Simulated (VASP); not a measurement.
# I2O3 (Pn-3m) in VASP: notebook, part 2 of 2

VASP 6.6.1. The steps go on from the part before.

### Step 3. Single point, PBE

This run uses another cell than the first one, of 17.44 Å³/atom.

INCAR

```
SYSTEM = I2O3
PREC = Accurate
ENCUT = 520
EDIFF = 1E-6
ISMEAR = -1
SIGMA = 0.06122561905347299
LREAL = .FALSE.
LASPH = .TRUE.
NELM = 100
ALGO = Normal
ISIF = 2
LWAVE = .FALSE.
LCHARG = .FALSE.
GGA = PE
NBANDS = 43
```

KPOINTS

```
Automatic mesh
0
G
  10 10 10
  0 0 0
```

POSCAR

```
I2O3
1.0
    5.5874129868      0.0000000000      0.0000000000
    0.0000000000      5.5874129868      0.0000000000
    0.0000000000      0.0000000000      5.5874129868
I O
4 6
Direct
    0.2500000000      0.2500000000      0.2500000000
    0.7500000000      0.7500000000      0.2500000000
    0.7500000000      0.2500000000      0.7500000000
    0.2500000000      0.7500000000      0.7500000000
    0.5000000000      0.0000000000      0.0000000000
    0.0000000000      0.5000000000      0.0000000000
    0.0000000000      0.0000000000      0.5000000000
    0.5000000000      0.5000000000      0.0000000000
    0.5000000000      0.0000000000      0.5000000000
    0.0000000000      0.5000000000      0.5000000000
```

Potentials or basis: VASP PAW PBE potentials, release 64 (I, O).

Launch:

```
$ cat potpaw_PBE.64/I/POTCAR potpaw_PBE.64/O/POTCAR > POTCAR
$ mpirun -np 1 vasp_std > vasp.out
```

OUTCAR:

```text
SYSTEM = I2O3
   PREC = Accurate
   ENCUT = 520
   EDIFF = 1E-6
   ISMEAR = -1
   LREAL = .FALSE.
   LASPH = .TRUE.
   NELM = 100
   ISIF = 2
   GGA = PE

 ion  position               nearest neighbor table
   1  0.250  0.250  0.250-   5 2.42   6 2.42   7 2.42   8 2.42   9 2.42  10 2.42
   2  0.750  0.750  0.250-   5 2.42   6 2.42   7 2.42   8 2.42   9 2.42  10 2.42
   3  0.750  0.250  0.750-   5 2.42   6 2.42   7 2.42   8 2.42   9 2.42  10 2.42
   4  0.250  0.750  0.750-   5 2.42   6 2.42   7 2.42   8 2.42   9 2.42  10 2.42
   5  0.500  0.000  0.000-   1 2.42   2 2.42   3 2.42   4 2.42
   6  0.000  0.500  0.000-   1 2.42   2 2.42   3 2.42   4 2.42
   7  0.000  0.000  0.500-   1 2.42   2 2.42   3 2.42   4 2.42
   8  0.500  0.500  0.000-   1 2.42   2 2.42   3 2.42   4 2.42
   9  0.500  0.000  0.500-   1 2.42   2 2.42   3 2.42   4 2.42
  10  0.000  0.500  0.500-   1 2.42   2 2.42   3 2.42   4 2.42

  LATTYP: Found a simple cubic cell.
 ALAT       =     5.5874129868

  Lattice vectors:

 A1 = (   5.5874129868,   0.0000000000,   0.0000000000)
 A2 = (   0.0000000000,   5.5874129868,   0.0000000000)
 A3 = (   0.0000000000,   0.0000000000,   5.5874129868)

Analysis of symmetry for initial positions (statically):
=====================================================================
 Subroutine PRICEL returns:
 Original cell was already a primitive cell.

 Routine SETGRP: Setting up the symmetry group for a
 simple cubic supercell.

 Subroutine GETGRP returns: Found 48 space group operations
 (whereof 24 operations were pure point group operations)
 out of a pool of 48 trial point group operations.

The static configuration has the point symmetry T_d .
 The point group associated with its full space group is O_h .

Analysis of symmetry for dynamics (positions and initial velocities):
=====================================================================
 Subroutine PRICEL returns:
 Original cell was already a primitive cell.

 Routine SETGRP: Setting up the symmetry group for a
 simple cubic supercell.

 Subroutine GETGRP returns: Found 48 space group operations
 (whereof 24 operations were pure point group operations)
 out of a pool of 48 trial point group operations.

The dynamic configuration has the point symmetry T_d .
 The point group associated with its full space group is O_h .

 Subroutine INISYM returns: Found 48 space group operations
 (whereof 24 operations are pure point group operations),
 and found     1 'primitive' translations

----------------------------------------------------------------------------------------

                                     Primitive cell

  volume of cell :     174.4345

  direct lattice vectors                    reciprocal lattice vectors
     5.587412987  0.000000000  0.000000000     0.178973704  0.000000000  0.000000000
     0.000000000  5.587412987  0.000000000     0.000000000  0.178973704  0.000000000
     0.000000000  0.000000000  5.587412987     0.000000000  0.000000000  0.178973704

  length of vectors
     5.587412987  5.587412987  5.587412987     0.178973704  0.178973704  0.178973704

  position of ions in fractional coordinates (direct lattice)
     0.250000000  0.250000000  0.250000000
     0.750000000  0.750000000  0.250000000
     0.750000000  0.250000000  0.750000000
[... 40 lines left out ...]
     0.000000000  0.000000000  0.000000000

 Subroutine IBZKPT returns following result:
 ===========================================

 Found     56 irreducible k-points:

 Following reciprocal coordinates:
            Coordinates               Weight
  0.000000  0.000000  0.000000      1.000000
  0.100000  0.000000  0.000000      6.000000
  0.200000  0.000000  0.000000      6.000000
  0.300000  0.000000  0.000000      6.000000
  0.400000  0.000000  0.000000      6.000000
  0.500000  0.000000  0.000000      3.000000
[... 16 lines left out ...]
  0.200000  0.100000  0.100000     24.000000
  0.300000  0.100000  0.100000     24.000000
 [... further k-points ...]
   k-points           NKPTS =     56   k-points in BZ     NKDIM =     56   number of bands    NBANDS=     43
   number of dos      NEDOS =    301   number of ions     NIONS =     10
   total plane-waves  NPLWV =  74088
   dimension x,y,z NGX =    42 NGY =   42 NGZ =   42
   dimension x,y,z NGXF=    84 NGYF=   84 NGZF=   84
   ions per type =               4   6
   NGX,Y,Z   is equivalent  to a cutoff of  12.50, 12.50, 12.50 a.u.
   NGXF,Y,Z  is equivalent  to a cutoff of  24.99, 24.99, 24.99 a.u.
 SYSTEM =  I2O3
   PREC   = accura    normal or accurate (medium, high low for compatibility)
   ISTART =      0    job   : 0-new  1-cont  2-samecut
   ICHARG =      2    charge: 1-file 2-atom 10-const
   ISPIN  =      1    spin polarized calculation?
   LNONCOLLINEAR =      F non collinear calculations
   LSORBIT =      F    spin-orbit coupling
   LASPH  =      T    aspherical Exc in radial PAW
   ENCUT  =  520.0 eV  38.22 Ry    6.18 a.u.  10.39 10.39 10.39*2*pi/ulx,y,z
   NELM   =    100;   NELMIN=  2; NELMDL= -5     # of ELM steps
   EDIFF  = 0.1E-05   stopping-criterion for ELM
   LREAL  =      F    real-space projection
[... 7 lines left out ...]
   TEBEG  =    0.0;   TEEND  =   0.0 temperature during run
   PSTRESS=    0.0 pullay stress
   NELECT =      64.0000    total number of electrons
   NUPDOWN=      -1.0000    fix difference up-down
   EMIN   =  10.00;   EMAX   =-10.00  energy-range for DOS
   EFERMI =   0.00;   METHOD = LEGACY
   ISMEAR =    -1;   SIGMA  =   0.06  broadening in eV -4-tet -1-fermi 0-gaus
   EFERMI_NEDOS =   21; number of points for ismear=-14 and -15
   IALGO  =     38    algorithm
   IMIX   =      4    mixing-type and parameters
     AMIX     =   0.40;   BMIX     =  1.00
     AMIX_MAG =   1.60;   BMIX_MAG =  1.00
  volume/ion in A,a.u.               =      17.44       117.71
  Fermi-wavevector in a.u.,A,eV,Ry     =   1.171990  2.214741 18.688438  1.373561
  Thomas-Fermi vector in A             =   2.308426
   LORBIT       =      0    0 simple, 1 ext, 2 COOP (PROOUT), +10 PAW based schemes
   GGA     = PE    functional components
   LHFCALC =     F    Hartree Fock is set to
   AEXX    =    0.0000 exact exchange contribution
   IVDW    =     0    specifies the selected vdW correction
   LEPSILON=     F    determine dielectric tensor
   LRPA    =     F    only Hartree local field effects (RPA)
 non-spin polarized calculation
  energy-cutoff  :      520.00
  volume of cell :      174.43
 maximum number of plane-waves:      4725
 NGX is ok and might be reduce to    42

 number of electron      63.9999973 magnetization

 Free energy of the ion-electron system (eV)
  ---------------------------------------------------
  ext. energy  EPLUGINS =         0.00000000
  ---------------------------------------------------
  free energy    TOTEN  =       -32.61118414 eV

  energy without entropy =      -32.55143147  energy(sigma->0) =      -32.58130780

 E-fermi :   5.7383     XC(G=0):  -9.8726

 val. band max:        5.7282712234   @ k =   0.4000   0.1000   0.0000
 cond. band min:       5.7436636780   @ k =   0.5000   0.1000   0.1000
 fundamental gap:      0.0153924546
 Fermi energy:         5.7382938141

 k-point     1 :       0.0000    0.0000    0.0000
  band No.  band energies     occupation
      1     -13.8991      2.00000
      2     -12.6830      2.00000
      3     -12.6830      2.00000
      4     -11.8654      2.00000
      5     -11.8654      2.00000
      6     -11.7535      2.00000
[... 1093 lines left out ...]
     42      11.9529      0.00000
     43      12.0208      0.00000

 [... further k-points ...]
[... 5 lines left out ...]
  --------------------------------------------------------------------------------------
  -------------------------------------------------------------------------------------
  Total       -4.0379236     -4.0379236     -4.0379236      0.0000000      0.0000000      0.0000000
  in kB      -37.0882515    -37.0882515    -37.0882515      0.0000000      0.0000000      0.0000000
  external PRESSURE =     -37.0882515 kB  Pullay stress =       0.0000000 kB

 VOLUME and BASIS-vectors are now :
 -----------------------------------------------------------------------------
  energy-cutoff  :      520.00
  volume of cell :      174.43
      direct lattice vectors                 reciprocal lattice vectors
     5.587412987  0.000000000  0.000000000     0.178973704  0.000000000  0.000000000
     0.000000000  5.587412987  0.000000000     0.000000000  0.178973704  0.000000000
     0.000000000  0.000000000  5.587412987     0.000000000  0.000000000  0.178973704

 POSITION                                       TOTAL-FORCE (eV/Angst)
 -----------------------------------------------------------------------------------
      1.39685      1.39685      1.39685        -0.000000     -0.000000     -0.000000
      4.19056      4.19056      1.39685         0.000000     -0.000000      0.000000
      4.19056      1.39685      4.19056         0.000000      0.000000      0.000000
      1.39685      4.19056      4.19056        -0.000000     -0.000000      0.000000
      2.79371      0.00000      0.00000         0.000000      0.000000     -0.000000
      0.00000      2.79371      0.00000        -0.000000     -0.000000     -0.000000
      0.00000      0.00000      2.79371         0.000000      0.000000     -0.000000
      2.79371      2.79371      0.00000        -0.000000     -0.000000     -0.000000
      2.79371      0.00000      2.79371         0.000000     -0.000000      0.000000
      0.00000      2.79371      2.79371         0.000000     -0.000000      0.000000
 -----------------------------------------------------------------------------------
    total drift:                               -0.000000      0.000000     -0.000000

  FREE ENERGIE OF THE ION-ELECTRON SYSTEM (eV)
  ---------------------------------------------------
  free  energy   TOTEN  =       -32.6111841380 eV

  energy  without entropy=      -32.5514314716  energy(sigma->0) =      -32.58130780
```

Wall time 7.4 min (1 thread of Intel Xeon Platinum 8488C (Sapphire Rapids), shared host); peak memory 0.45 GiB.

Results:

```
Free energy            : -32.6112 eV
Pressure               : -3.7 GPa
Band gap on the k mesh : zero (bands 32 and 33 overlap by 0.80 eV)
```

Caveat: the cell stands under tension; spin-orbit coupling is left out, which moves the levels of the heavy elements.
